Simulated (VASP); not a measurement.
Runs of VASP 6.6.1 on CmP. The structure is that of space group Pm-3m (No. 221), or close to it. The cells are those of the table. 

| cell | gap on the mesh (eV) | pressure (GPa) | moment (μB) |
| --- | --- | --- | --- |
| a = 3.545 Å, 2 atoms | none | -3.4 | 6.98 |
| a = 3.550 Å, 2 atoms | none | (a) | 6.98 |
| a = 3.592 Å, 2 atoms | none | -5.9 | 6.99 |
| a = 3.612 Å, 2 atoms | none | -6.7 | 6.99 |

Alike in all rows: task single point; level PBE; potentials or basis VASP PAW PBE potentials, release 64 (Cm, P); spin collinear; k mesh 10 × 10 × 10; cutoff (eV) 520; smearing gaussian 0.05 eV.

Task: Estimate the missing entries.

Result: (a) -3.8.

Caveats: the magnetic or orbital state may not be the lowest; the cell stands under tension; spin-orbit coupling is left out, which moves the levels of the heavy elements.

A k mesh can miss the band edges, and the runs leave out spin-orbit coupling on Cm.

A gap of «none» marks levels without a gap at the run's occupations.

Cost: 4 timed runs behind this (PBE single point; inputs of 2 atoms) took 69 s to 1.8 min of wall time each, on one MPI rank of Intel Xeon 6975P-C (Granite Rapids). Launch command: `mpirun -np 1 vasp_std > vasp.out`. The hosts were shared with other jobs.
